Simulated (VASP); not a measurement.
Set up this calculation in VASP 6.6.1, as the native input.

- Task: single point
- Functional: PBEsol
- Potentials or basis: VASP PAW PBE potentials, release 64 (Cd, S, Se)
- Cutoff: 400 eV
- k mesh: 4 × 6 × 4
- Occupations: fermi-dirac, width 0.05 eV
- Spin: no spin polarisation
- Dipole correction: no
- Further INCAR settings: ALGO = Normal; EDIFF = 1e-06; NBANDS = 46

The structure of Cd2SeS lies in POSCAR:

```
Cd2SeS
1.0
    0.0000000000      0.0000000000      6.7106280000
    4.1235010000      0.0000000000      0.0000000000
    0.0000000000      7.4755909359      0.0000000000
Cd S Se
4 2 2
Direct
    0.5068100000      0.5000000000      0.1616770000
    0.4871860000      0.0000000000      0.6418920000
    0.0067650000      0.0000000000      0.3079030000
    0.9872340000      0.5000000000      0.8276360000
    0.3812810000      0.0000000000      0.3195420000
    0.8813070000      0.5000000000      0.1499930000
    0.3767250000      0.5000000000      0.8304870000
    0.8766920000      0.0000000000      0.6390750000
```

One way to write it, as run:

INCAR

```
SYSTEM = Cd2SeS
ALGO = Normal
EDIFF = 1E-6
ENCUT = 400
GGA = PS
GGA_COMPAT = .False.
ISIF = 2
ISMEAR = -1
LASPH = .True.
LCHARG = .False.
LREAL = .False.
LWAVE = .False.
NBANDS = 46
NELM = 120
PREC = Accurate
SIGMA = 0.05
```

KPOINTS

```
k-points
0
Gamma
  4 6 4
  0 0 0
```

Potentials or basis: VASP PAW PBE potentials, release 64 (Cd, S, Se).

Launch:

```bash
$ cat potpaw_PBE.64/Cd/POTCAR potpaw_PBE.64/S/POTCAR potpaw_PBE.64/Se/POTCAR > POTCAR
$ mpirun -np 1 vasp_std > vasp.out
```

Results of the run:

| Item | Value |
| --- | --- |
| Pressure | 1.0 GPa |
| Largest force | 0.009 eV/Å |
| Band gap on the k mesh | 0.67 eV |

Caveat: semilocal functionals underestimate gaps, and a narrow one can read as zero; the PAW data sets were made with another functional, which shifts forces and pressure a little.

Run time: 6.7 min on 1 thread of Intel Xeon 8259CL, with other jobs on the host, peak memory 0.38 GiB.
